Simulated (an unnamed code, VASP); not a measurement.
# AlN: VASP beside the unnamed code

```
CELL_PARAMETERS angstrom
3.07700 0.00000 0.00000
-1.53850 2.66476 0.00000
0.00000 0.00000 28.00000
ATOMIC_POSITIONS crystal
Al 0.33333 0.66667 0.51275
N 0.66667 0.33333 0.48725
```

Alike in both runs: task single point; functional PBE; dispersion D3(BJ); k mesh 9 × 9 × 1; occupations gaussian, width 0.02 eV; no spin polarisation.

|  | VASP | unnamed code |
| --- | --- | --- |
| version | VASP 6.6.1 | unnamed code |
| potentials or method | VASP PAW PBE potentials, release 64 (Al, N) | scalar-relativistic, plane waves, PAW |
| plane-wave cutoff (eV) | 520 | 420 |
| valence electrons in the cell | 8 | 8 |

|  | VASP | unnamed code | unnamed code less VASP |
| --- | --- | --- | --- |
| gap on the k mesh at the Fermi level (eV) | 0.78 | 0.79 | +0.004 |
| least direct gap on the mesh (eV) | 0.78 | 0.79 | +0.004 |
| rms of the force components (eV/Å) | 2.484 | 2.476 | -0.0073 |

Atom by atom the forces differ by 0.007 eV/Å (rms over components).

Time and hardware:

- unnamed code: 3.4 s of wall time on 1 thread of an Arm Neoverse V1, started by `dft run input.yaml --threads 1 --pin off --max-ram 3072MiB --backend cpu --events-out ev --progress --plain --runs-dir out`.

Each time is that of a single run on a shared host, so it is rough. A time includes anything else that the run computed. The unnamed code was a development build.
